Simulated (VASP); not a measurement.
# MoS2 in VASP: single point with PBEsol+D3(BJ)

Aim: the single point of MoS2 with PBEsol+D3(BJ).

Program: VASP 6.6.1. These are calculated values, not measurements. Logs are shortened: lines on timing, memory, paths and dates and some standing lists are left out, and cuts for length are marked.

### 1 The cell of the first run

The cell holds a sheet with vacuum, 3 atoms: a = 3.117 Å, b = 3.117 Å, c = 30.040 Å, α = 90.00°, β = 90.00°, γ = 120.00°.

### 2 Single point, PBEsol+D3(BJ)

Input file INCAR:

```
PREC = Accurate ; ENCUT = 400
EDIFF = 1E-6 ; ISMEAR = 0
SIGMA = 0.03 ; LREAL = F
LASPH = T ; NELM = 120
ALGO = Normal ; ISIF = 2
LWAVE = F ; LCHARG = F
LDIPOL = T ; IDIPOL = 3
DIPOL = 0.5 0.5 0.285 ; GGA = PS
IVDW = 12 ; NBANDS = 20
GGA_COMPAT = F ; NELMDL = -8
```

Input file KPOINTS:

```
Automatic mesh
0
Gamma
  12 12 1
```

Input file POSCAR:

```
MoS2
1.0
    3.1167683772      0.0000000000      0.0000000000
   -1.5583841886      2.6992005924      0.0000000000
    0.0000000000      0.0000000000     30.0399999981
S Mo
2 1
Direct
    0.6666666667      0.3333333333      0.2328852655
    0.6666666667      0.3333333333      0.3370215255
    0.3333333333      0.6666666667      0.2849533955
```

Potentials or basis: VASP PAW PBE potentials, release 64 (S, Mo_sv).

On the command line:

```sh
> cat potpaw_PBE.64/S/POTCAR potpaw_PBE.64/Mo_sv/POTCAR > POTCAR
> mpirun -np 1 vasp_std > vasp.out
```

OUTCAR:

```text
PREC = Accurate
   ENCUT = 400
   EDIFF = 1E-6
   ISMEAR = 0
   LREAL = F
   LASPH = T
   NELM = 120
   ISIF = 2
   GGA = PS
   IVDW = 12
   NELMDL = -8
 IVDW          = 12

 ion  position               nearest neighbor table
   1  0.667  0.333  0.233-   3 2.38   3 2.38   3 2.38
   2  0.667  0.333  0.337-   3 2.38   3 2.38   3 2.38
   3  0.333  0.667  0.285-   1 2.38   2 2.38   1 2.38   2 2.38   1 2.38   2 2.38

  LATTYP: Found a hexagonal cell.
 ALAT       =     3.1167683772
 C/A-ratio  =     9.6381881367

  Lattice vectors:

 A1 = (   3.1167683772,   0.0000000000,   0.0000000000)
 A2 = (  -1.5583841886,   2.6992005924,   0.0000000000)
 A3 = (   0.0000000000,   0.0000000000,  30.0399999981)

Analysis of symmetry for initial positions (statically):
=====================================================================
 Subroutine PRICEL returns:
 Original cell was already a primitive cell.

 Routine SETGRP: Setting up the symmetry group for a
 hexagonal supercell.

 Subroutine GETGRP returns: Found 12 space group operations
 (whereof  6 operations were pure point group operations)
 out of a pool of 24 trial point group operations.

The static configuration has the point symmetry C_3v.
 The point group associated with its full space group is D_3h.

Analysis of symmetry for dynamics (positions and initial velocities):
=====================================================================
 Subroutine PRICEL returns:
 Original cell was already a primitive cell.

 Routine SETGRP: Setting up the symmetry group for a
 hexagonal supercell.

 Subroutine GETGRP returns: Found 12 space group operations
 (whereof  6 operations were pure point group operations)
 out of a pool of 24 trial point group operations.

The dynamic configuration has the point symmetry C_3v.
 The point group associated with its full space group is D_3h.

 Subroutine INISYM returns: Found 12 space group operations
 (whereof  6 operations are pure point group operations),
 and found     1 'primitive' translations

----------------------------------------------------------------------------------------

                                     Primitive cell

  volume of cell :     252.7200

  direct lattice vectors                    reciprocal lattice vectors
     3.116768377  0.000000000  0.000000000     0.320845144  0.185240030  0.000000000
    -1.558384189  2.699200592  0.000000000     0.000000000  0.370480061  0.000000000
     0.000000000  0.000000000 30.039999998     0.000000000  0.000000000  0.033288948

  length of vectors
     3.116768377  3.116768377 30.039999998     0.370480061  0.370480061  0.033288948

  position of ions in fractional coordinates (direct lattice)
     0.666666667  0.333333333  0.232885266
     0.666666667  0.333333333  0.337021525
     0.333333333  0.666666667  0.284953395

  ion indices of the primitive-cell ions
   primitive index   ion index
                 1           1
                 2           2
                 3           3

----------------------------------------------------------------------------------------

 KPOINTS: Automatic mesh

Automatic generation of k-mesh.
 Grid dimensions read from file:
 generate k-points for:   12   12    1

 Generating k-lattice:

  Cartesian coordinates                     Fractional coordinates (reciprocal lattice)
     0.026737095  0.015436669  0.000000000     0.083333333  0.000000000  0.000000000
     0.000000000  0.030873338  0.000000000     0.000000000  0.083333333  0.000000000
     0.000000000  0.000000000  0.033288948     0.000000000  0.000000000  1.000000000

  Length of vectors
     0.030873338  0.030873338  0.033288948

  Shift w.r.t. Gamma in fractional coordinates (k-lattice)
     0.000000000  0.000000000  0.000000000

 Subroutine IBZKPT returns following result:
 ===========================================

 Found     19 irreducible k-points:

 Following reciprocal coordinates:
            Coordinates               Weight
  0.000000  0.000000  0.000000      1.000000
  0.083333  0.000000  0.000000      6.000000
  0.166667  0.000000  0.000000      6.000000
  0.250000  0.000000  0.000000      6.000000
  0.333333 -0.000000  0.000000      6.000000
  0.416667 -0.000000  0.000000      6.000000
[... 11 lines left out ...]
  0.333333  0.250000  0.000000     12.000000
  0.333333  0.333333  0.000000      2.000000
   k-points           NKPTS =     19   k-points in BZ     NKDIM =     19   number of bands    NBANDS=     20
   number of dos      NEDOS =    301   number of ions     NIONS =      3
   total plane-waves  NPLWV =  78400
   dimension x,y,z NGX =    20 NGY =   20 NGZ =  196
   dimension x,y,z NGXF=    40 NGYF=   40 NGZF=  392
   ions per type =               2   1
   NGX,Y,Z   is equivalent  to a cutoff of  10.67, 10.67, 10.85 a.u.
   NGXF,Y,Z  is equivalent  to a cutoff of  21.34, 21.34, 21.69 a.u.
 SYSTEM =  unknown system
   PREC   = accura    normal or accurate (medium, high low for compatibility)
   ISTART =      0    job   : 0-new  1-cont  2-samecut
   ICHARG =      2    charge: 1-file 2-atom 10-const
   ISPIN  =      1    spin polarized calculation?
   LNONCOLLINEAR =      F non collinear calculations
   LSORBIT =      F    spin-orbit coupling
   LASPH  =      T    aspherical Exc in radial PAW
   ENCUT  =  400.0 eV  29.40 Ry    5.42 a.u.   5.08  5.08 48.99*2*pi/ulx,y,z
   NELM   =    120;   NELMIN=  2; NELMDL= -8     # of ELM steps
   EDIFF  = 0.1E-05   stopping-criterion for ELM
   LREAL  =      F    real-space projection
   EDIFFG = 0.1E-04   stopping-criterion for IOM
   NSW    =      0    number of steps for IOM
   IBRION =     -1    ionic relax: 0-MD 1-quasi-New 2-CG
   NFREE  =      0    steps in history (QN), initial steepest desc. (CG)
   ISIF   =      2    stress and relaxation
   ISYM   =      2    0-nonsym 1-usesym 2-fastsym
   POTIM  = 0.5000    time-step for ionic-motion
   TEBEG  =    0.0;   TEEND  =   0.0 temperature during run
   PSTRESS=    0.0 pullay stress
   NELECT =      26.0000    total number of electrons
   NUPDOWN=      -1.0000    fix difference up-down
   EMIN   =  10.00;   EMAX   =-10.00  energy-range for DOS
   EFERMI =   0.00;   METHOD = LEGACY
   ISMEAR =     0;   SIGMA  =   0.03  broadening in eV -4-tet -1-fermi 0-gaus
   EFERMI_NEDOS =   21; number of points for ismear=-14 and -15
   IALGO  =     38    algorithm
   IMIX   =      4    mixing-type and parameters
     AMIX     =   0.40;   BMIX     =  1.00
     AMIX_MAG =   1.60;   BMIX_MAG =  1.00
  volume/ion in A,a.u.               =      84.24       568.48
  Fermi-wavevector in a.u.,A,eV,Ry     =   0.767101  1.449611  8.006273  0.588444
  Thomas-Fermi vector in A             =   1.867585
   LORBIT       =      0    0 simple, 1 ext, 2 COOP (PROOUT), +10 PAW based schemes
   GGA     = PS    functional components
   LHFCALC =     F    Hartree Fock is set to
   AEXX    =    0.0000 exact exchange contribution
   IVDW    =    12    specifies the selected vdW correction
   LEPSILON=     F    determine dielectric tensor
   LRPA    =     F    only Hartree local field effects (RPA)
 non-spin polarized calculation
 Gauss-broadening in eV      SIGMA  =   0.03
  energy-cutoff  :      400.00
  volume of cell :      252.72
 maximum number of plane-waves:      4627
   NGX = 11   NGY = 11   NGZ = 97

 dipolmoment           0.000000      0.000000     -0.000006 electrons x Angstroem

 number of electron      26.0000002 magnetization

 dipolmoment           0.000000      0.000000      0.000003 electrons x Angstroem

 Free energy of the ion-electron system (eV)
  ---------------------------------------------------
  ext. energy  EPLUGINS =         0.00000000
  ---------------------------------------------------
  free energy    TOTEN  =       -23.41704808 eV

  energy without entropy =      -23.41704808  energy(sigma->0) =      -23.41704808

 E-fermi :  -2.8931     XC(G=0):  -2.6212

 val. band max:       -3.2266797069   @ k =   0.3333   0.3333   0.0000
 cond. band min:      -1.3254953171   @ k =   0.3333   0.3333   0.0000
 fundamental gap:      1.9011843898
 Fermi energy:        -2.8931318622

 k-point     1 :       0.0000    0.0000    0.0000
  band No.  band energies     occupation
      1     -63.9052      2.00000
      2     -38.1389      2.00000
      3     -37.8422      2.00000
      4     -37.8422      2.00000
      5     -17.5328      2.00000
      6     -16.1749      2.00000
[... 12 lines left out ...]
     19       2.3773      0.00000
     20       2.7446      0.00000

 k-point     2 :       0.0833    0.0000    0.0000
  band No.  band energies     occupation
      1     -63.9018      2.00000
      2     -38.1325      2.00000
      3     -37.8744      2.00000
      4     -37.8494      2.00000
      5     -17.4194      2.00000
      6     -16.1278      2.00000
[... 12 lines left out ...]
     19       2.5196      0.00000
     20       2.8950      0.00000

 k-point     3 :       0.1667    0.0000    0.0000
  band No.  band energies     occupation
      1     -63.8927      2.00000
      2     -38.1150      2.00000
      3     -37.9619      2.00000
      4     -37.8693      2.00000
      5     -17.0965      2.00000
      6     -15.9938      2.00000
[... 12 lines left out ...]
     19       2.9361      0.00000
     20       3.3248      0.00000

 k-point     4 :       0.2500    0.0000    0.0000
  band No.  band energies     occupation
      1     -63.8801      2.00000
      2     -38.0909      2.00000
      3     -38.0797      2.00000
      4     -37.8962      2.00000
      5     -16.6157      2.00000
      6     -15.7959      2.00000
[... 12 lines left out ...]
     19       3.5868      0.00000
     20       4.0259      0.00000

 k-point     5 :       0.3333   -0.0000    0.0000
  band No.  band energies     occupation
      1     -63.8675      2.00000
      2     -38.1953      2.00000
      3     -38.0668      2.00000
      4     -37.9230      2.00000
      5     -16.0700      2.00000
      6     -15.5768      2.00000
[... 12 lines left out ...]
     19       4.2771      0.00000
     20       4.7843      0.00000

 k-point     6 :       0.4167   -0.0000    0.0000
  band No.  band energies     occupation
      1     -63.8583      2.00000
      2     -38.2787      2.00000
      3     -38.0492      2.00000
      4     -37.9425      2.00000
      5     -15.6080      2.00000
      6     -15.3991      2.00000
[... 12 lines left out ...]
     19       4.5315      0.00000
     20       4.8296      0.00000

 k-point     7 :       0.5000    0.0000    0.0000
  band No.  band energies     occupation
      1     -63.8549      2.00000
      2     -38.3090      2.00000
      3     -38.0426      2.00000
      4     -37.9497      2.00000
      5     -15.4199      2.00000
      6     -15.3296      2.00000
[... 12 lines left out ...]
     19       4.6537      0.00000
     20       5.1446      0.00000
[... 162 lines left out ...]
 k-point    15 :       0.3333    0.1667    0.0000
  band No.  band energies     occupation
      1     -63.8549      2.00000
      2     -38.2508      2.00000
      3     -38.0427      2.00000
      4     -38.0109      2.00000
      5     -15.4456      2.00000
      6     -15.3085      2.00000
[... 12 lines left out ...]
     19       5.5007      0.00000
     20       5.5303      0.00000

 k-point    16 :       0.4167    0.1667    0.0000
  band No.  band energies     occupation
      1     -63.8520      2.00000
      2     -38.2709      2.00000
      3     -38.0371      2.00000
      4     -38.0235      2.00000
      5     -15.2806      2.00000
      6     -15.2413      2.00000
[... 12 lines left out ...]
     19       6.0454      0.00000
     20       6.0548      0.00000

 k-point    17 :       0.2500    0.2500    0.0000
  band No.  band energies     occupation
      1     -63.8549      2.00000
      2     -38.2233      2.00000
      3     -38.0428      2.00000
      4     -38.0394      2.00000
      5     -15.4541      2.00000
      6     -15.3014      2.00000
[... 12 lines left out ...]
     19       5.2656      0.00000
     20       5.5417      0.00000

 k-point    18 :       0.3333    0.2500    0.0000
  band No.  band energies     occupation
      1     -63.8503      2.00000
      2     -38.2289      2.00000
      3     -38.0861      2.00000
      4     -38.0339      2.00000
      5     -15.2001      2.00000
      6     -15.1869      2.00000
[... 12 lines left out ...]
     19       5.0970      0.00000
     20       6.1655      0.00000

 k-point    19 :       0.3333    0.3333    0.0000
  band No.  band energies     occupation
      1     -63.8486      2.00000
      2     -38.1935      2.00000
      3     -38.1411      2.00000
      4     -38.0306      2.00000
      5     -15.1381      2.00000
      6     -15.1084      2.00000
[... 12 lines left out ...]
     19       4.3906      0.00000
     20       6.4561      0.00000

------------------------ aborting loop because EDIFF is reached ----------------------------------------

 vacuum level on the upper side and lower side of the slab       (xc-potential included)        -0.007        -0.008

 Edisp (eV)   -0.74972

 E8    (eV) :    -0.4918

  FORCE on cell =-STRESS in cart. coord.  units (eV):
  Direction    XX          YY          ZZ          XY          YZ          ZX
  --------------------------------------------------------------------------------------
  -------------------------------------------------------------------------------------
  Total      -0.08763    -0.08763    -0.10937     0.00000     0.00000    -0.00000
  in kB      -0.55556    -0.55556    -0.69340     0.00000     0.00000    -0.00000
  external pressure =       -0.60 kB  Pullay stress =        0.00 kB

 VOLUME and BASIS-vectors are now :
 -----------------------------------------------------------------------------
  energy-cutoff  :      400.00
  volume of cell :      252.72
      direct lattice vectors                 reciprocal lattice vectors
     3.116768377  0.000000000  0.000000000     0.320845144  0.185240030  0.000000000
    -1.558384189  2.699200592  0.000000000     0.000000000  0.370480061  0.000000000
     0.000000000  0.000000000 30.039999998     0.000000000  0.000000000  0.033288948

 POSITION                                       TOTAL-FORCE (eV/Angst)
 -----------------------------------------------------------------------------------
      1.55838      0.89973      6.99587        -0.000000     -0.000000     -0.001927
      1.55838      0.89973     10.12413         0.000000      0.000000      0.001927
     -0.00000      1.79947      8.56000        -0.000000     -0.000000     -0.000000
 -----------------------------------------------------------------------------------
    total drift:                                0.000001     -0.000001      0.000044

  FREE ENERGIE OF THE ION-ELECTRON SYSTEM (eV)
  ---------------------------------------------------
  free  energy   TOTEN  =       -24.1667648937 eV

  energy  without entropy=      -24.1667648937  energy(sigma->0) =      -24.16676489

 vacuum level on the upper side and lower side of the slab         2.674         2.673
```

Wall time 1.7 min (1 thread of Intel Xeon 8481C, shared host); peak memory 0.3 GiB.

Results:

| Property | Result |
| --- | --- |
| Free energy | -24.1668 eV |
| Band gap on the k mesh | 1.90 eV |
| Dispersion energy per atom | -0.250 eV |

Caveat: the PAW data sets were made with another functional, which shifts forces and pressure a little.
